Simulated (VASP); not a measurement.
# GaN (P1) in VASP: single point with PBEsol

Aim: the single point of GaN with PBEsol.

Program: VASP 6.6.1. These are calculated values, not measurements. Logs are shortened: lines on timing, memory, paths and dates and some standing lists are left out, and cuts for length are marked.

**1. The cell of the first run**

The typed cell holds 24 atoms: a = 5.391 Å, b = 5.391 Å, c = 8.087 Å, α = 90.00°, β = 90.00°, γ = 90.00°.

**2. Single point, PBEsol**

Input file INCAR:

```
  ALGO = Normal
  EDIFF = 1E-6
  ENCUT = 520
  GGA = PS
  ISIF = 2
  ISMEAR = -1
  LASPH = T
  LCHARG = F
  LREAL = Auto
  LWAVE = F
  NBANDS = 126
  NELM = 60
  PREC = Accurate
  SIGMA = 0.02
```

Input file KPOINTS:

```
k-points
0
Gamma
  2 2 2
```

Input file POSCAR:

```
GaN
1.0
    5.3911095913      0.0000000000      0.0000000000
    0.0000000000      5.3911095913      0.0000000000
    0.0000000000      0.0000000000      8.0866643870
Ga N
12 12
Direct
    0.0030936118      0.0036997949     -0.0121351642
   -0.0026371195      0.0196080228      0.3260774621
    0.0109046197     -0.0322950215      0.6730577330
   -0.0094895122      0.4877159248      0.0070995898
    0.0073547012      0.5104667144      0.3393515384
   -0.0062517742      0.4876014771      0.6649835758
    0.5054575415      0.0015330796      0.0011206104
    0.5046523269     -0.0010068428      0.3335230536
    0.4932899165      0.0269716276      0.6646306490
    0.4887999317      0.5039732460      0.0055993421
    0.4888351749      0.4864197167      0.3416856281
    0.5020419181      0.5134366039      0.6726711707
    0.2477668052      0.2369877626      0.0537999327
    0.2635889655      0.2379537975      0.4083893979
    0.2706576402      0.2713335678      0.7097271168
    0.2472615289      0.7274163015      0.2744397311
    0.2469597357      0.7637889622      0.6249534738
    0.2702801669      0.7318246704      0.9529303593
    0.7649670128      0.2721769935      0.2690279819
    0.7811061765      0.2154103864      0.5812422496
    0.7356274127      0.2731363507      0.9466963922
    0.7469521685      0.7600617147      0.0478968808
    0.7456179348      0.7583236680      0.4032335020
    0.7357068026      0.7392307525      0.6990873776
```

Potentials or basis: VASP PAW PBE potentials, release 64 (Ga_d, N).

Run with:

```
> cat potpaw_PBE.64/Ga_d/POTCAR potpaw_PBE.64/N/POTCAR > POTCAR
> mpirun -np 1 vasp_std > vasp.out
```

OUTCAR:

```text
EDIFF = 1E-6
   ENCUT = 520
   GGA = PS
   ISIF = 2
   ISMEAR = -1
   LASPH = T
   LREAL = Auto
   NELM = 60
   PREC = Accurate

 ion  position               nearest neighbor table
   1  0.003  0.004  0.988-  13 1.90  22 1.97  21 2.07  18 2.07   3 2.55   4 2.61   7 2.68   7 2.71
                             2 2.74   4 2.79
   2  0.997  0.020  0.326-  19 1.91  14 1.97  23 2.05  16 2.11   5 2.65   8 2.66   1 2.74   8 2.74
                             5 2.75   3 2.82
   3  0.011  0.968  0.673-  17 1.73  24 1.94  20 1.97  15 2.17   1 2.55   6 2.59   9 2.62   6 2.81
                             9 2.81   2 2.82
   4  0.991  0.488  0.007-  21 1.86  13 1.97  22 2.00  18 2.05   1 2.61  10 2.69   5 2.69  10 2.71
                             6 2.77   1 2.79
   5  0.007  0.510  0.339-  16 1.82  19 1.92  23 2.01  14 2.09  11 2.60   6 2.64   2 2.65   4 2.69
                             2 2.75  11 2.80
   6  0.994  0.488  0.665-  15 1.93  24 1.96  20 1.98  17 2.05   3 2.59   5 2.64  12 2.66  12 2.74
                             4 2.77   3 2.81
   7  0.505  0.002  0.001-  22 1.88  13 1.93  18 1.97  21 1.97  10 2.68   1 2.68   8 2.69  10 2.71
                             1 2.71   9 2.73
   8  0.505  0.999  0.334-  23 1.92  14 1.93  16 2.07  19 2.10  11 2.63   2 2.66   9 2.68   7 2.69
                             2 2.74  11 2.77
   9  0.493  0.027  0.665-  15 1.82  17 1.97  20 1.97  24 2.05   3 2.62  12 2.62   8 2.68   7 2.73
                            12 2.77   3 2.81
  10  0.489  0.504  0.006-  18 1.75  21 1.88  13 1.98  22 1.99   7 2.68   4 2.69  12 2.69   4 2.71
                             7 2.71  11 2.72
  11  0.489  0.486  0.342-  14 1.89  16 1.92  19 1.97  23 2.08   5 2.60   8 2.63  12 2.68  10 2.72
                             8 2.77   5 2.80
  12  0.502  0.513  0.673-  24 1.76  15 1.83  17 1.97  20 2.32   9 2.62   6 2.66  11 2.68  10 2.69
                             6 2.74   9 2.77
  13  0.248  0.237  0.054-   1 1.90   7 1.93   4 1.97  10 1.98
  14  0.264  0.238  0.408-  11 1.89   8 1.93   2 1.97   5 2.09
  15  0.271  0.271  0.710-   9 1.82  12 1.83   6 1.93   3 2.17
  16  0.247  0.727  0.274-   5 1.82  11 1.92   8 2.07   2 2.11
  17  0.247  0.764  0.625-   3 1.73  12 1.97   9 1.97   6 2.05
  18  0.270  0.732  0.953-  10 1.75   7 1.97   4 2.05   1 2.07
  19  0.765  0.272  0.269-   2 1.91   5 1.92  11 1.97   8 2.10
  20  0.781  0.215  0.581-   3 1.97   9 1.97   6 1.98  12 2.32
  21  0.736  0.273  0.947-   4 1.86  10 1.88   7 1.97   1 2.07
  22  0.747  0.760  0.048-   7 1.88   1 1.97  10 1.99   4 2.00
  23  0.746  0.758  0.403-   8 1.92   5 2.01   2 2.05  11 2.08
  24  0.736  0.739  0.699-  12 1.76   3 1.94   6 1.96   9 2.05

  LATTYP: Found a simple tetragonal cell.
 ALAT       =     5.3911095913
 C/A-ratio  =     1.5000000000

  Lattice vectors:

 A1 = (   5.3911095913,   0.0000000000,   0.0000000000)
 A2 = (   0.0000000000,   5.3911095913,   0.0000000000)
 A3 = (   0.0000000000,   0.0000000000,   8.0866643870)

Analysis of symmetry for initial positions (statically):
=====================================================================
 Subroutine PRICEL returns:
 Original cell was already a primitive cell.

 Routine SETGRP: Setting up the symmetry group for a
 simple tetragonal supercell.

 Subroutine GETGRP returns: Found  1 space group operations
 (whereof  1 operations were pure point group operations)
 out of a pool of 16 trial point group operations.

The static configuration has the point symmetry C_1 .

Analysis of symmetry for dynamics (positions and initial velocities):
=====================================================================
 Subroutine PRICEL returns:
 Original cell was already a primitive cell.

 Routine SETGRP: Setting up the symmetry group for a
 simple tetragonal supercell.

 Subroutine GETGRP returns: Found  1 space group operations
 (whereof  1 operations were pure point group operations)
 out of a pool of 16 trial point group operations.

The dynamic configuration has the point symmetry C_1 .

 Subroutine INISYM returns: Found  1 space group operations
 (whereof  1 operations are pure point group operations),
 and found     1 'primitive' translations

----------------------------------------------------------------------------------------

                                     Primitive cell

  volume of cell :     235.0313

  direct lattice vectors                    reciprocal lattice vectors
     5.391109591  0.000000000  0.000000000     0.185490572  0.000000000  0.000000000
     0.000000000  5.391109591  0.000000000     0.000000000  0.185490572  0.000000000
     0.000000000  0.000000000  8.086664387     0.000000000  0.000000000  0.123660381

  length of vectors
     5.391109591  5.391109591  8.086664387     0.185490572  0.185490572  0.123660381

  position of ions in fractional coordinates (direct lattice)
     0.003093612  0.003699795  0.987864836
     0.997362880  0.019608023  0.326077462
     0.010904620  0.967704979  0.673057733
     0.990510488  0.487715925  0.007099590
     0.007354701  0.510466714  0.339351538
     0.993748226  0.487601477  0.664983576
[... 16 lines left out ...]
     0.745617935  0.758323668  0.403233502
     0.735706803  0.739230752  0.699087378

  ion indices of the primitive-cell ions
   primitive index   ion index
                 1           1
                 2           2
                 3           3
                 4           4
                 5           5
                 6           6
[... 16 lines left out ...]
                23          23
                24          24

----------------------------------------------------------------------------------------

 KPOINTS: k-points

Automatic generation of k-mesh.
 Grid dimensions read from file:
 generate k-points for:    2    2    2

 Generating k-lattice:

  Cartesian coordinates                     Fractional coordinates (reciprocal lattice)
     0.092745286  0.000000000  0.000000000     0.500000000  0.000000000  0.000000000
     0.000000000  0.092745286  0.000000000     0.000000000  0.500000000  0.000000000
     0.000000000  0.000000000  0.061830191     0.000000000  0.000000000  0.500000000

  Length of vectors
     0.092745286  0.092745286  0.061830191

  Shift w.r.t. Gamma in fractional coordinates (k-lattice)
     0.000000000  0.000000000  0.000000000

 Subroutine IBZKPT returns following result:
 ===========================================

 Found      8 irreducible k-points:

 Following reciprocal coordinates:
            Coordinates               Weight
  0.000000  0.000000  0.000000      1.000000
  0.500000  0.000000  0.000000      1.000000
  0.000000  0.500000  0.000000      1.000000
  0.500000  0.500000  0.000000      1.000000
  0.000000  0.000000  0.500000      1.000000
  0.500000  0.000000  0.500000      1.000000
  0.000000  0.500000  0.500000      1.000000
  0.500000  0.500000  0.500000      1.000000
   k-points           NKPTS =      8   k-points in BZ     NKDIM =      8   number of bands    NBANDS=    126
   number of dos      NEDOS =    301   number of ions     NIONS =     24
   total plane-waves  NPLWV =  96000
   dimension x,y,z NGX =    40 NGY =   40 NGZ =   60
   dimension x,y,z NGXF=    80 NGYF=   80 NGZF=  120
   ions per type =              12  12
   NGX,Y,Z   is equivalent  to a cutoff of  12.33, 12.33, 12.33 a.u.
   NGXF,Y,Z  is equivalent  to a cutoff of  24.67, 24.67, 24.67 a.u.
 SYSTEM =  unknown system
   PREC   = accura    normal or accurate (medium, high low for compatibility)
   ISTART =      0    job   : 0-new  1-cont  2-samecut
   ICHARG =      2    charge: 1-file 2-atom 10-const
   ISPIN  =      1    spin polarized calculation?
   LNONCOLLINEAR =      F non collinear calculations
   LSORBIT =      F    spin-orbit coupling
   LASPH  =      T    aspherical Exc in radial PAW
   ENCUT  =  520.0 eV  38.22 Ry    6.18 a.u.  10.02 10.02 15.04*2*pi/ulx,y,z
   NELM   =     60;   NELMIN=  2; NELMDL= -5     # of ELM steps
   EDIFF  = 0.1E-05   stopping-criterion for ELM
   LREAL  =      T    real-space projection
   EDIFFG = 0.1E-04   stopping-criterion for IOM
   NSW    =      0    number of steps for IOM
   IBRION =     -1    ionic relax: 0-MD 1-quasi-New 2-CG
   NFREE  =      0    steps in history (QN), initial steepest desc. (CG)
   ISIF   =      2    stress and relaxation
   ISYM   =      2    0-nonsym 1-usesym 2-fastsym
   POTIM  = 0.5000    time-step for ionic-motion
   TEBEG  =    0.0;   TEEND  =   0.0 temperature during run
   PSTRESS=    0.0 pullay stress
   NELECT =     216.0000    total number of electrons
   NUPDOWN=      -1.0000    fix difference up-down
   EMIN   =  10.00;   EMAX   =-10.00  energy-range for DOS
   EFERMI =   0.00;   METHOD = LEGACY
   ISMEAR =    -1;   SIGMA  =   0.02  broadening in eV -4-tet -1-fermi 0-gaus
   EFERMI_NEDOS =   21; number of points for ismear=-14 and -15
   IALGO  =     38    algorithm
   IMIX   =      4    mixing-type and parameters
     AMIX     =   0.40;   BMIX     =  1.00
     AMIX_MAG =   1.60;   BMIX_MAG =  1.00
  volume/ion in A,a.u.               =       9.79        66.09
  Fermi-wavevector in a.u.,A,eV,Ry     =   1.591662  3.007805 34.468833  2.533388
  Thomas-Fermi vector in A             =   2.690167
   LORBIT       =      0    0 simple, 1 ext, 2 COOP (PROOUT), +10 PAW based schemes
   GGA     = PS    functional components
   LHFCALC =     F    Hartree Fock is set to
   AEXX    =    0.0000 exact exchange contribution
   IVDW    =     0    specifies the selected vdW correction
   LEPSILON=     F    determine dielectric tensor
   LRPA    =     F    only Hartree local field effects (RPA)
 non-spin polarized calculation
  energy-cutoff  :      520.00
  volume of cell :      235.03
 maximum number of plane-waves:      6348
   NGX = 21   NGY = 21   NGZ = 31

 number of electron     216.0000047 magnetization

 Free energy of the ion-electron system (eV)
  ---------------------------------------------------
  ext. energy  EPLUGINS =         0.00000000
  ---------------------------------------------------
  free energy    TOTEN  =      -129.82127767 eV

  energy without entropy =     -129.81031642  energy(sigma->0) =     -129.81579705

 E-fermi :   8.2212     XC(G=0): -12.9731

 val. band max:        8.2138240598   @ k =   0.5000   0.5000   0.0000
 cond. band min:       8.2302015465   @ k =   0.0000   0.0000   0.0000
 fundamental gap:      0.0163774866
 Fermi energy:         8.2211532044

 k-point     1 :       0.0000    0.0000    0.0000
  band No.  band energies     occupation
      1     -10.4216      2.00000
      2      -9.6804      2.00000
      3      -9.3906      2.00000
      4      -9.0169      2.00000
      5      -8.8330      2.00000
      6      -8.7383      2.00000
[... 112 lines left out ...]
    119      13.2915      0.00000
    120      13.4157      0.00000

 k-point     2 :       0.5000    0.0000    0.0000
  band No.  band energies     occupation
      1      -9.6491      2.00000
      2      -9.3878      2.00000
      3      -9.0918      2.00000
      4      -8.8375      2.00000
      5      -8.7619      2.00000
      6      -8.7099      2.00000
[... 734 lines left out ...]
      3      -8.9587      2.00000
      4      -8.8926      2.00000
      5      -8.8477      2.00000
      6      -8.7962      2.00000
[... 112 lines left out ...]
    119      12.1988      0.00000
    120      12.2756      0.00000
 [bands above 120 left out]

------------------------ aborting loop because EDIFF is reached ----------------------------------------

  FORCE on cell =-STRESS in cart. coord.  units (eV):
  Direction    XX          YY          ZZ          XY          YZ          ZX
  --------------------------------------------------------------------------------------
  -------------------------------------------------------------------------------------
  Total       27.7937834     29.0611942     62.5458046     -2.4643399     -0.0533296      0.8837051
  in kB      189.4665341    198.1063053    426.3664526    -16.7990782     -0.3635410      6.0241002
  external PRESSURE =     271.3130973 kB  Pullay stress =       0.0000000 kB

 VOLUME and BASIS-vectors are now :
 -----------------------------------------------------------------------------
  energy-cutoff  :      520.00
  volume of cell :      235.03
      direct lattice vectors                 reciprocal lattice vectors
     5.391109591  0.000000000  0.000000000     0.185490572  0.000000000  0.000000000
     0.000000000  5.391109591  0.000000000     0.000000000  0.185490572  0.000000000
     0.000000000  0.000000000  8.086664387     0.000000000  0.000000000  0.123660381

 POSITION                                       TOTAL-FORCE (eV/Angst)
 -----------------------------------------------------------------------------------
      0.01668      0.01995      7.98853        -0.135675     -1.066564      0.170996
      5.37689      0.10571      2.63688         0.470540     -0.949583      0.590649
      0.05879      5.21700      5.44279        -2.733566      3.034017     -0.208639
      5.33995      2.62933      0.05741         0.779633      1.494393      0.315914
      0.03965      2.75198      2.74422        -1.418441     -0.215950      0.572624
      5.35741      2.62871      5.37750         0.223496     -0.809917      0.005861
[... 16 lines left out ...]
      4.01971      4.08821      3.26081         0.189820     -0.282849     -0.706035
      3.96628      3.98527      5.65328         1.475369      0.780902      2.241741
 -----------------------------------------------------------------------------------
    total drift:                                0.003930      0.000441      0.001796

  FREE ENERGIE OF THE ION-ELECTRON SYSTEM (eV)
  ---------------------------------------------------
  free  energy   TOTEN  =      -129.8212776732 eV

  energy  without entropy=     -129.8103164199  energy(sigma->0) =     -129.81579705
```

It took 5.7 min on 1 thread of Intel Xeon 6975P-C (Granite Rapids), shared host; peak memory 0.38 GiB.

Results:

```
Free energy            : -129.8213 eV
Pressure               : 27.1 GPa
Largest force          : 4.089 eV/Å
Band gap on the k mesh : zero (band 108 reaches 8.40 eV, above the bottom of band 109 at 7.20 eV)
```

Forces in eV/Å, atoms in the order of the input:
```
Ga  -0.136 -1.067  0.171
Ga   0.471 -0.950  0.591
Ga  -2.734  3.034 -0.209
Ga   0.780  1.494  0.316
Ga  -1.418 -0.216  0.573
Ga   0.223 -0.810  0.006
Ga  -0.423  0.225 -0.227
Ga  -0.190 -0.673 -0.180
Ga   1.625 -1.350 -0.571
Ga   1.243 -1.374  0.743
Ga   1.581  0.884 -0.107
Ga  -1.115 -0.316 -0.135
N   -0.306 -0.045  1.378
N   -0.426 -0.548 -0.583
N   -1.280  0.156  2.501
N    0.654  1.652 -0.575
N    1.670 -1.833 -2.192
N   -2.787  1.908 -1.782
N   -0.681  0.007 -1.203
N   -0.015  0.482  0.852
N    0.116 -1.379 -2.208
N    1.483  0.220  1.306
N    0.190 -0.283 -0.706
N    1.475  0.781  2.242
```

Stress tensor (GPa, compression positive):
```
18.95 -1.68  0.60
-1.68 19.81 -0.04
 0.60 -0.04 42.64
```

Caveat: the k points lie up to 0.58 Å⁻¹ apart; the PAW data sets were made with another functional, which shifts forces and pressure a little.
